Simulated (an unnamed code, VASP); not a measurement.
## Two plane-wave programs on Mg3BiSb

```
CELL_PARAMETERS angstrom
4.70665 0.00000 0.00000
-2.35332 4.07608 0.00000
0.00000 0.00000 7.46565
ATOMIC_POSITIONS crystal
Mg 0.00000 0.00000 0.00499
Mg 0.33333 0.66667 0.36437
Mg 0.66667 0.33333 0.62709
Sb 0.66667 0.33333 0.22806
Bi 0.33333 0.66667 0.77549
```

Alike in both runs: task single point; functional r2SCAN; k mesh 6 × 6 × 4; occupations fermi-dirac, width 0.02 eV; no spin polarisation.

```csv
,VASP,unnamed code
version,VASP 6.6.1,unnamed code
potentials or method,"VASP PAW PBE potentials, release 64 (Mg, Sb, Bi_d)","plane waves, PAW"
plane-wave cutoff (eV),520,500
valence electrons in the cell,26,60
```

VASP gave:

* pressure (GPa): -2.5
* traceless stress, the component that is largest in VASP (GPa): 0.10
* rms of the force components (eV/Å): 0.044

Task: Which values does the unnamed code return?

Result: Pressure (GPa): -2.3; traceless stress, the component that is largest in VASP (GPa): 0.09; rms of the force components (eV/Å): 0.044.

VASP's potentials were made for PBE, not for r2SCAN. Atom by atom the forces differ by 0.006 eV/Å (rms over components). The functional is the same, so the differences come from potentials, cutoffs and numerics. VASP's potentials hold 26 valence electrons a cell and the unnamed code's 60, so a difference there can come from the potentials and not from the codes.

Spin-orbit coupling is off throughout.

Run times:

- unnamed code: 11 s of wall time on 2 threads of an Arm Neoverse V1, started by `dft run input.yaml --threads 2 --pin off --max-ram 3686MiB --backend cpu --events-out ev --progress --plain --runs-dir out`.

Each run was timed once on a shared host, so it is rough. A time includes anything else that the run computed. The unnamed code was a development build. These times show the scale of the cost.
